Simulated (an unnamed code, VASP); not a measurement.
## Cr: VASP beside the unnamed code

```
Cr
1.0
     0.00000    2.72345    2.72345
     2.72345    0.00000    2.72345
     2.72345    2.72345    0.00000
Cr
2
Direct
  0.12500 0.12500 0.12500
  0.87500 0.87500 0.87500
```

Alike in both runs: task single point; functional r2SCAN; k mesh 11 × 11 × 11; occupations fermi-dirac, width 0.05 eV; collinear spin.

|  | VASP | unnamed code |
| --- | --- | --- |
| version | VASP 6.6.1 | unnamed code |
| potentials or method | VASP PAW PBE potentials, release 64 (Cr_pv) | plane waves (500 eV) with PAW, scalar-relativistic |
| plane-wave cutoff (eV) | 520 | 500 |
| valence electrons in the cell | 24 | 28 |

```csv
,VASP,unnamed code,unnamed code less VASP
pressure (GPa),4.1,3.8,-0.35
net moment per atom (μB),0.00,0.00,0.000
size of the moment on the site where the two differ most (μB),3.42,3.14,-0.276
```

VASP's potentials were made for PBE, not for r2SCAN. Site moments also hang on the region over which each program counts them. With one functional, cell and mesh, what is left measures potentials, basis and numerics. VASP's potentials hold 24 valence electrons a cell and the unnamed code's 28, so a difference there can come from the potentials and not from the codes. The unnamed code's warnings: stability check not made.

Run times:

|  | VASP | unnamed code |
| --- | --- | --- |
| wall time | not given | 28 s |
| run on | 1 core | 1 thread |
| processor | AMD EPYC 9R45 (Zen 5) | Intel Xeon Platinum 8259CL (Skylake/Cascade Lake) |
| launch command | `mpirun -np 1 vasp_std > vasp.out` | `dft run input.yaml --threads 1 --pin off --max-ram 3584MiB --backend cpu --events-out ev --progress --plain --runs-dir out` |

Each time is that of a single run on a host shared with other jobs, which can slow it. A time includes anything else that the run computed. The unnamed code was a development build.
